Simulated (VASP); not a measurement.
The system is KBr.

```
K Br
1.0
     4.63100    0.00000    0.00000
    -2.31550    4.01056    0.00000
     0.00000    0.00000    7.56236
K Br
2 2
Direct
  0.00000 0.00000 0.00000
  0.00000 0.00000 0.50000
  0.33333 0.66667 0.25000
  0.66667 0.33333 0.75000
```

| Item | Value |
| --- | --- |
| Program | VASP 6.6.1 |
| Task | relaxation of cell and atoms |
| Functional | PBEsol |
| Potentials or basis | VASP PAW PBE potentials, release 64 (K_sv, Br) |
| Cutoff | 600 eV |
| k mesh | 6 × 6 × 3 |
| Occupations | gaussian, width 0.02 eV |
| Spin | no spin polarisation |

At the start: pressure 0.2 GPa; volume 35.11 Å³/atom.

Where does the relaxation end?

Over 6 steps the energy falls by 7.6 meV/atom and the volume is 35.32 Å³/atom (+0.6 %); space group P6_3/mmc (No. 194, to 0.1 Å) before and after.

Step by step:
```
step  energy change (eV)  largest force (eV/Å)  pressure (GPa)  volume (Å³)
   1              0.0000                0.0000            0.17       140.46
   2             -0.0106                0.0000            0.07       141.21
   3             -0.0275                0.0000           -0.17       143.36
   4             -0.0282                0.0000           -0.26       143.89
   5             -0.0303                0.0000           -0.07       142.03
   6             -0.0305                0.0000            0.01       141.26
```

Final structure:
```
K Br
1.0
     4.52319    0.00000    0.00000
    -2.26160    3.91720    0.00000
     0.00000    0.00000    7.97278
K Br
2 2
Direct
  0.00000 0.00000 0.00000
  0.00000 0.00000 0.50000
  0.33333 0.66667 0.25000
  0.66667 0.33333 0.75000
```

Caveat: the PAW data sets were made with another functional, which shifts forces and pressure a little.

Cost: the PBEsol cell relaxation behind this (4 atoms in its input) took 2.4 min on one MPI rank of AMD EPYC 9R45 (Zen 5). The command was `mpirun -np 1 vasp_std > vasp.out`. The host was shared with other jobs.
